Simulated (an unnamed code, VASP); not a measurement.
**Ti: VASP beside the unnamed code**

Contents of INCAR:

```
  ALGO = Fast
  EDIFF = 1E-7
  ENCUT = 520
  GGA = PS
  ISIF = 2
  ISMEAR = 0
  LASPH = T
  LCHARG = F
  LREAL = F
  LWAVE = F
  NBANDS = 12
  NELM = 100
  PREC = Accurate
  SIGMA = 0.15
```

The input KPOINTS:

```
k-points
0
Gamma
  26 26 26
```

The input POSCAR:

```
Ti
1.0
    0.0000000000      2.0279211513      2.0482003628
    2.0279211513      0.0000000000      2.0482003628
    2.0279211513      2.0279211513      0.0000000000
Ti
1
Direct
    0.0000000000      0.0000000000      0.0000000000
```

Input for the unnamed code:

```yaml
crystal:
  lattice:
    - [0.0, 2.0279211513, 2.0482003628]
    - [2.0279211513, 0.0, 2.0482003628]
    - [2.0279211513, 2.0279211513, 0.0]
  atoms:
    - { symbol: Ti, position: [0.0, 0.0, 0.0] }
basis:
  ecutwfc: 420
kpoints:
  mp_grid: { grid: [26, 26, 26] }
hamiltonian:
  xc: pbesol
scf:
  occupations: { method: gaussian, width: 0.15 }
output:
  forces: true
  stress: true
  eigenvalues: true
  write_density: true
  write_potential: true
  elf: true
  volumetric_format: npy
```

Change from the starting cell: strain +0.0100 x Voigt [0, 0, 1, 0, 0, 0], atoms carried along.

Alike in both runs: task single point; functional PBEsol; k mesh 26 × 26 × 26; occupations gaussian, width 0.15 eV; no spin polarisation.

```csv
,VASP,unnamed code
version,VASP 6.6.1,unnamed code
potentials or method,"VASP PAW PBE potentials, release 64 (Ti_sv)","scalar-relativistic, plane waves, PAW"
plane-wave cutoff (eV),520,420
valence electrons in the cell,12,12
```

The unnamed code gave:

* gap on the k mesh at the Fermi level (eV): none
* pressure (GPa): -1.1
* traceless stress, the component that is largest in VASP (GPa): -0.23

What did VASP give for the same quantities?

gap on the k mesh at the Fermi level (eV): none; pressure (GPa): -1.3; traceless stress, the component that is largest in VASP (GPa): -0.23.

VASP's potentials were made for PBE, not for PBEsol. A gap of «none» marks a metal or a gap that the smearing closes.

Run times:

|  | VASP | unnamed code |
| --- | --- | --- |
| wall time | not given | 36 s |
| run on | 1 core | 1 thread |
| processor | Intel Xeon 8259CL | Intel Xeon at 2.5 GHz (Skylake/Cascade Lake) |
| launch command | `mpirun -np 1 vasp_std > vasp.out` | `dft run input.yaml --threads 1 --pin off --max-ram 2560MiB --backend cpu --events-out ev --progress --plain --runs-dir out` |

Each time is that of a single run on a shared host, so it is rough. A run may also have computed things that aren't shown. The unnamed code was a development build.
